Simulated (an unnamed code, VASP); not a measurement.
**MoS2 in VASP and in the unnamed code**

```
Mo S
1.0
     3.17302    0.00000    0.00000
    -1.58651    2.74792    0.00000
     0.00000    0.00000   12.43590
Mo S
2 4
Direct
  0.33333 0.66667 0.25000
  0.66667 0.33333 0.75000
  0.66667 0.33333 0.37510
  0.66667 0.33333 0.12490
  0.33333 0.66667 0.87510
  0.33333 0.66667 0.62490
```

Alike in both runs: task single point; functional r2SCAN; k mesh 9 × 9 × 2; no spin polarisation.

|  | VASP | unnamed code |
| --- | --- | --- |
| version | VASP 6.6.1 | unnamed code |
| potentials or method | VASP PAW PBE potentials, release 64 (Mo_sv, S) | plane waves, PAW |
| plane-wave cutoff (eV) | 520 | 500 |
| occupations | gaussian, width 0.01 eV | fixed |
| valence electrons in the cell | 52 | 52 |

```tsv
	VASP	unnamed code	unnamed code less VASP
gap on the k mesh at the Fermi level (eV)	1.10	1.08	-0.020
```

VASP's potentials were made for PBE, not for r2SCAN.

Cost of the runs:

- unnamed code: 59 s of wall time on 4 threads of an Intel Xeon Platinum 8488C (Sapphire Rapids), started by `dft run input.yaml --threads 4 --pin off --max-ram 5529MiB --backend cpu --events-out ev --progress --plain --runs-dir out`.

Each time is that of a single run on a shared host, so it is rough. A run may also have computed things that aren't shown. The unnamed code was a development build.
